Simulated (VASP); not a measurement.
# KAsPb (P1) in VASP: single point with PBE

Aim: the single point of KAsPb with PBE.

Everything below comes from runs of VASP 6.6.1. Logs are shortened: lines on timing, memory, paths and dates and some standing lists are left out, and cuts for length are marked.

### 1 The cell of the first run

The typed cell holds 6 atoms: a = 4.597 Å, b = 4.607 Å, c = 10.208 Å, α = 89.80°, β = 89.64°, γ = 60.29°.

### 2 Single point, PBE, collinear spin

File INCAR:

```
PREC = Accurate
ENCUT = 520
EDIFF = 1E-7
ISMEAR = -1
SIGMA = 0.0236
LREAL = F
LASPH = T
NELM = 150
ALGO = Normal
ISIF = 2
LWAVE = F
LCHARG = F
ISPIN = 2
MAGMOM = 0.1667 0.1667 0.1667 0.1667 0.1667 0.1667
LORBIT = 11
GGA = PE
NELECT = 55.0
NBANDS = 41
```

File KPOINTS:

```
Automatic mesh
0
Gamma
  5 5 2
```

File POSCAR:

```
KAsPb
1.0
    2.3061820000      3.9767910000      0.0143860000
   -2.3157220000      3.9822990000      0.0081050000
    0.0139060000      0.0287500000     10.2074610000
As Pb K
2 2 2
Direct
    0.2885140000      0.4161000000      0.2366400000
    0.6585790000      0.6749400000      0.7569950000
    0.3441950000      0.3546850000      0.7648390000
    0.6771670000      0.6386030000      0.2370090000
    0.0427960000      0.9556380000      0.0104740000
    0.9917250000      0.9934010000      0.5003800000
```

Potentials or basis: VASP PAW PBE potentials, release 64 (As, Pb_d, K_sv).

Started as:

```bash
$ cat potpaw_PBE.64/As/POTCAR potpaw_PBE.64/Pb_d/POTCAR potpaw_PBE.64/K_sv/POTCAR > POTCAR
$ mpirun -np 1 vasp_std > vasp.out
```

OUTCAR:

```text
PREC = Accurate
   ENCUT = 520
   EDIFF = 1E-7
   ISMEAR = -1
   LREAL = F
   LASPH = T
   NELM = 150
   ISIF = 2
   ISPIN = 2
   LORBIT = 11
   GGA = PE
   NELECT = 55.0

 ion  position               nearest neighbor table
   1  0.289  0.416  0.237-   4 2.46   4 2.47   4 3.11   5 3.16
   2  0.659  0.675  0.757-   3 2.53   3 2.72   3 2.74
   3  0.344  0.355  0.765-   2 2.53   2 2.72   2 2.74   5 3.47   6 3.72   6 3.73   5 3.75   5 3.77
                             6 3.93
   4  0.677  0.639  0.237-   1 2.46   1 2.47   1 3.11   5 3.44   5 3.56   5 3.58   6 3.73   6 3.80
                             6 3.83
   5  0.043  0.956  0.010-   1 3.16   4 3.44   3 3.47   4 3.56   4 3.58   3 3.75   3 3.77
   6  0.992  0.993  0.500-   3 3.72   4 3.73   3 3.73   4 3.80   4 3.83   3 3.93

  Warning from LATTYP: Got some problem with cell dimensions!
  Tried to take original basis but could not verify dimensions!
  LATTYP: Found a triclinic cell.
 ALAT       =     4.5971239957
 B/A-ratio  =     1.0053919699
 C/A-ratio  =     2.2204123643
 COS(alpha) =     0.0027179263
 COS(beta)  =     0.0062492452
 COS(gamma) =     0.5006300863

  Lattice vectors:

 A1 = (  -2.3061820000,  -3.9767910000,  -0.0143860000)
 A2 = (  -4.6219040000,   0.0055080000,  -0.0062810000)
 A3 = (  -0.0139060000,  -0.0287500000, -10.2074610000)

Analysis of symmetry for initial positions (statically):
=====================================================================
 Subroutine PRICEL returns:
 Original cell was already a primitive cell.

 Routine SETGRP: Setting up the symmetry group for a
 triclinic supercell.

 Subroutine GETGRP returns: Found  1 space group operations
 (whereof  1 operations were pure point group operations)
 out of a pool of  2 trial point group operations.

The static configuration has the point symmetry C_1 .

Analysis of symmetry for dynamics (positions and initial velocities):
=====================================================================
 Subroutine PRICEL returns:
 Original cell was already a primitive cell.

 Routine SETGRP: Setting up the symmetry group for a
 triclinic supercell.

 Subroutine GETGRP returns: Found  1 space group operations
 (whereof  1 operations were pure point group operations)
 out of a pool of  2 trial point group operations.

The dynamic configuration has the point symmetry C_1 .

Analysis of structural, dynamic, and magnetic symmetry:
=====================================================================
 Subroutine PRICEL returns:
 Original cell was already a primitive cell.

 Routine SETGRP: Setting up the symmetry group for a
 triclinic supercell.

 Subroutine GETGRP returns: Found  1 space group operations
 (whereof  1 operations were pure point group operations)
 out of a pool of  2 trial point group operations.

The overall configuration has the point symmetry C_1 .

 Subroutine INISYM returns: Found  1 space group operations
 (whereof  1 operations are pure point group operations),
 and found     1 'primitive' translations

----------------------------------------------------------------------------------------

                                     Primitive cell

  volume of cell :     187.7445

  direct lattice vectors                    reciprocal lattice vectors
     2.306182000  3.976791000  0.014386000     0.216511974  0.125903858 -0.000649579
    -2.315722000  3.982299000  0.008105000    -0.216211548  0.125383512 -0.000058598
     0.013906000  0.028750000 10.207461000    -0.000133466 -0.000277002  0.097968517

  length of vectors
     4.597123996  4.606662501 10.207510960     0.250458855  0.249936916  0.097969000

  position of ions in fractional coordinates (direct lattice)
     0.288514000  0.416100000  0.236640000
     0.658579000  0.674940000  0.756995000
     0.344195000  0.354685000  0.764839000
     0.677167000  0.638603000  0.237009000
     0.042796000  0.955638000  0.010474000
     0.991725000  0.993401000  0.500380000

  ion indices of the primitive-cell ions
   primitive index   ion index
                 1           1
                 2           2
                 3           3
                 4           4
                 5           5
                 6           6

----------------------------------------------------------------------------------------

 KPOINTS: Automatic mesh

Automatic generation of k-mesh.
 Grid dimensions read from file:
 generate k-points for:    5    5    2

 Generating k-lattice:

  Cartesian coordinates                     Fractional coordinates (reciprocal lattice)
     0.043302395  0.025180772 -0.000129916     0.200000000  0.000000000  0.000000000
    -0.043242310  0.025076702 -0.000011720    -0.000000000  0.200000000 -0.000000000
    -0.000066733 -0.000138501  0.048984259    -0.000000000  0.000000000  0.500000000

  Length of vectors
     0.050091771  0.049987383  0.048984500

  Shift w.r.t. Gamma in fractional coordinates (k-lattice)
     0.000000000  0.000000000  0.000000000

 Subroutine IBZKPT returns following result:
 ===========================================

 Found     26 irreducible k-points:

 Following reciprocal coordinates:
            Coordinates               Weight
  0.000000  0.000000  0.000000      1.000000
  0.200000  0.000000  0.000000      2.000000
  0.400000  0.000000  0.000000      2.000000
 -0.000000  0.200000 -0.000000      2.000000
  0.200000  0.200000  0.000000      2.000000
  0.400000  0.200000 -0.000000      2.000000
[... 16 lines left out ...]
  0.200000  0.400000  0.500000      2.000000
  0.400000  0.400000  0.500000      2.000000
 [... further k-points ...]
   k-points           NKPTS =     26   k-points in BZ     NKDIM =     26   number of bands    NBANDS=     41
   number of dos      NEDOS =    301   number of ions     NIONS =      6
   total plane-waves  NPLWV = 103680
   dimension x,y,z NGX =    36 NGY =   36 NGZ =   80
   dimension x,y,z NGXF=    72 NGYF=   72 NGZF=  160
   ions per type =               2   2   2
   NGX,Y,Z   is equivalent  to a cutoff of  13.02, 12.99, 13.03 a.u.
   NGXF,Y,Z  is equivalent  to a cutoff of  26.04, 25.98, 26.06 a.u.
 SYSTEM =  unknown system
   PREC   = accura    normal or accurate (medium, high low for compatibility)
   ISTART =      0    job   : 0-new  1-cont  2-samecut
   ICHARG =      2    charge: 1-file 2-atom 10-const
   ISPIN  =      2    spin polarized calculation?
   LNONCOLLINEAR =      F non collinear calculations
   LSORBIT =      F    spin-orbit coupling
   LASPH  =      T    aspherical Exc in radial PAW
   ENCUT  =  520.0 eV  38.22 Ry    6.18 a.u.   8.55  8.57 18.98*2*pi/ulx,y,z
   NELM   =    150;   NELMIN=  2; NELMDL= -5     # of ELM steps
   EDIFF  = 0.1E-06   stopping-criterion for ELM
   LREAL  =      F    real-space projection
   EDIFFG = 0.1E-05   stopping-criterion for IOM
   NSW    =      0    number of steps for IOM
   IBRION =     -1    ionic relax: 0-MD 1-quasi-New 2-CG
   NFREE  =      0    steps in history (QN), initial steepest desc. (CG)
   ISIF   =      2    stress and relaxation
   ISYM   =      2    0-nonsym 1-usesym 2-fastsym
   POTIM  = 0.5000    time-step for ionic-motion
   TEBEG  =    0.0;   TEEND  =   0.0 temperature during run
   PSTRESS=    0.0 pullay stress
   NELECT =      55.0000    total number of electrons
   NUPDOWN=      -1.0000    fix difference up-down
   EMIN   =  10.00;   EMAX   =-10.00  energy-range for DOS
   EFERMI =   0.00;   METHOD = LEGACY
   ISMEAR =    -1;   SIGMA  =   0.02  broadening in eV -4-tet -1-fermi 0-gaus
   EFERMI_NEDOS =   21; number of points for ismear=-14 and -15
   IALGO  =     38    algorithm
   IMIX   =      4    mixing-type and parameters
     AMIX     =   0.40;   BMIX     =  1.00
     AMIX_MAG =   1.60;   BMIX_MAG =  1.00
  volume/ion in A,a.u.               =      31.29       211.16
  Fermi-wavevector in a.u.,A,eV,Ry     =   1.087276  2.054655 16.084402  1.182170
  Thomas-Fermi vector in A             =   2.223432
   LORBIT       =     11    0 simple, 1 ext, 2 COOP (PROOUT), +10 PAW based schemes
   GGA     = PE    functional components
   LHFCALC =     F    Hartree Fock is set to
   AEXX    =    0.0000 exact exchange contribution
   IVDW    =     0    specifies the selected vdW correction
   LEPSILON=     F    determine dielectric tensor
   LRPA    =     F    only Hartree local field effects (RPA)
 spin polarized calculation
  energy-cutoff  :      520.00
  volume of cell :      187.74
 maximum number of plane-waves:      5083
 NGX is ok and might be reduce to    36
   NGX = 17   NGY = 17   NGZ = 37

 number of electron      55.0000001 magnetization       0.0001491

 Free energy of the ion-electron system (eV)
  ---------------------------------------------------
  ext. energy  EPLUGINS =         0.00000000
  ---------------------------------------------------
  free energy    TOTEN  =       -21.40769588 eV

  energy without entropy =      -21.39927793  energy(sigma->0) =      -21.40348690

 E-fermi :   3.5353     XC(G=0):  -8.4521

 val. band max:        3.5057695621   @ k =   0.4000   0.2000  -0.0000
 cond. band min:       3.5474519567   @ k =  -0.4000   0.2000   0.5000
 fundamental gap:      0.0416823946
 Fermi energy:         3.5352653485

 spin component 1

 k-point     1 :       0.0000    0.0000    0.0000
  band No.  band energies     occupation
      1     -27.0657      1.00000
      2     -26.8834      1.00000
      3     -13.9234      1.00000
      4     -13.6958      1.00000
      5     -13.6833      1.00000
      6     -13.5917      1.00000
[... 31 lines left out ...]
     38       8.6651      0.00000
     39       9.0320      0.00000

 k-point     2 :       0.2000    0.0000    0.0000
  band No.  band energies     occupation
      1     -27.0645      1.00000
      2     -26.8820      1.00000
      3     -13.8738      1.00000
      4     -13.6953      1.00000
      5     -13.6890      1.00000
      6     -13.5898      1.00000
[... 913 lines left out ...]
     38       9.3022      0.00000
     39       9.6580      0.00000

 k-point    24 :       0.4000    0.4000    0.5000
  band No.  band energies     occupation
      1     -27.0624      1.00000
      2     -26.8797      1.00000
      3     -13.7854      1.00000
      4     -13.7078      1.00000
      5     -13.6767      1.00000
      6     -13.5829      1.00000
[... 31 lines left out ...]
     38       9.0017      0.00000
     39       9.5186      0.00000

 [... further k-points ...]

 spin component 2

 k-point     1 :       0.0000    0.0000    0.0000
  band No.  band energies     occupation
      1     -27.0657      1.00000
      2     -26.8834      1.00000
      3     -13.9234      1.00000
      4     -13.6958      1.00000
      5     -13.6833      1.00000
      6     -13.5917      1.00000
[... 31 lines left out ...]
     38       8.6651      0.00000
     39       9.0321      0.00000

 k-point     2 :       0.2000    0.0000    0.0000
  band No.  band energies     occupation
      1     -27.0645      1.00000
      2     -26.8820      1.00000
      3     -13.8738      1.00000
      4     -13.6953      1.00000
      5     -13.6890      1.00000
      6     -13.5898      1.00000
[... 913 lines left out ...]
     38       9.3023      0.00000
     39       9.6580      0.00000

 k-point    24 :       0.4000    0.4000    0.5000
  band No.  band energies     occupation
      1     -27.0624      1.00000
      2     -26.8797      1.00000
      3     -13.7854      1.00000
      4     -13.7078      1.00000
      5     -13.6767      1.00000
      6     -13.5829      1.00000
[... 31 lines left out ...]
     38       9.0017      0.00000
     39       9.5187      0.00000

 [... further k-points ...]

 [bands above 39 left out]

------------------------ aborting loop because EDIFF is reached ----------------------------------------

  FORCE on cell =-STRESS in cart. coord.  units (eV):
  Direction    XX          YY          ZZ          XY          YZ          ZX
  --------------------------------------------------------------------------------------
  -------------------------------------------------------------------------------------
  Total        2.2549209      7.8776412     -2.9645498      2.5319517     -0.2961224      0.3182144
  in kB       19.2430854     67.2263598    -25.2989297     21.6072163     -2.5270548      2.7155838
  external PRESSURE =      20.3901718 kB  Pullay stress =       0.0000000 kB

 VOLUME and BASIS-vectors are now :
 -----------------------------------------------------------------------------
  energy-cutoff  :      520.00
  volume of cell :      187.74
      direct lattice vectors                 reciprocal lattice vectors
     2.306182000  3.976791000  0.014386000     0.216511974  0.125903858 -0.000649579
    -2.315722000  3.982299000  0.008105000    -0.216211548  0.125383512 -0.000058598
     0.013906000  0.028750000 10.207461000    -0.000133466 -0.000277002  0.097968517

 POSITION                                       TOTAL-FORCE (eV/Angst)
 -----------------------------------------------------------------------------------
     -0.29492      2.81120      2.42302         2.537098     -1.592938      0.351680
     -0.03364      5.32861      7.74194         0.068993      1.378589     -0.243956
     -0.01694      2.80324      7.81489         0.068169     -1.476777      0.096824
      0.08614      5.24287      2.43418        -2.204886      1.451039      0.235541
     -2.11415      3.97613      0.11527        -0.449252      0.164401     -0.398102
     -0.00638      7.91429      5.12993        -0.020122      0.075686     -0.041986
 -----------------------------------------------------------------------------------
    total drift:                               -0.000486     -0.000378     -0.000059

  FREE ENERGIE OF THE ION-ELECTRON SYSTEM (eV)
  ---------------------------------------------------
  free  energy   TOTEN  =       -21.4076958829 eV

  energy  without entropy=      -21.3992779267  energy(sigma->0) =      -21.40348690

 total charge

# of ion       s       p       d       tot
------------------------------------------
    1        1.277   1.468   0.033   2.778
    2        1.280   1.420   0.026   2.727
    3        1.339   0.890   9.824  12.053
    4        1.339   0.946   9.829  12.114
    5        1.962   5.573   0.034   7.570
    6        1.957   5.568   0.022   7.547
--------------------------------------------------
tot          9.156  15.865  19.767  44.788

 magnetization (x)

# of ion       s       p       d       tot
------------------------------------------
    1        0.000   0.000   0.000   0.000
    2        0.000   0.000   0.000   0.000
    3        0.000   0.000  -0.000   0.000
    4        0.000   0.000   0.000   0.000
    5        0.000   0.000   0.000   0.000
    6        0.000   0.000   0.000   0.000
--------------------------------------------------
tot          0.000   0.000   0.000   0.000
```

Wall time 5.5 min (1 thread of Intel Xeon 6975P-C (Granite Rapids), shared host); peak memory 0.57 GiB.

Results:

* Free energy: -21.4077 eV
* Largest force: 3.016 eV/Å
* Net moment: 0.00 μB per cell
* Valence electrons inside the program's atomic spheres: As 2.78, 2.73; Pb 12.05, 12.11; K 7.57, 7.55

Forces on the atoms (eV/Å):
```
As   2.537 -1.593  0.352
As   0.069  1.379 -0.244
Pb   0.068 -1.477  0.097
Pb  -2.205  1.451  0.236
K   -0.449  0.164 -0.398
K   -0.020  0.076 -0.042
```

Levels at points of the mesh, in eV from the Fermi level:
Spin up:
| k point | band 25 | band 26 | band 27 | band 28 | band 29 | band 30 | band 31 | band 32 |
| --- | --- | --- | --- | --- | --- | --- | --- | --- |
| (0.00, 0.00, 0.00) | -2.50 | -2.43 | -1.80 | -0.86 | 1.01 | 1.64 | 1.80 | 2.69 |
| (0.00, 0.00, 0.50) | -3.01 | -2.50 | -1.80 | -0.86 | 1.02 | 1.75 | 2.29 | 2.53 |
Spin down:
| k point | band 26 | band 27 | band 28 | band 29 | band 30 | band 31 |
| --- | --- | --- | --- | --- | --- | --- |
| (0.00, 0.00, 0.00) | -2.43 | -1.80 | -0.86 | 1.01 | 1.64 | 1.80 |
| (0.00, 0.00, 0.50) | -2.50 | -1.80 | -0.86 | 1.02 | 1.75 | 2.29 |

Caveat: the cell carries a net charge on a neutralising background, which shifts energy and pressure; the cell is charged against a uniform background, so pressure and absolute levels hang on convention; spin-orbit coupling is left out, which moves the levels of the heavy elements; forces of over 1 eV/Å act on the atoms, so gaps and moduli don't describe the material at rest.
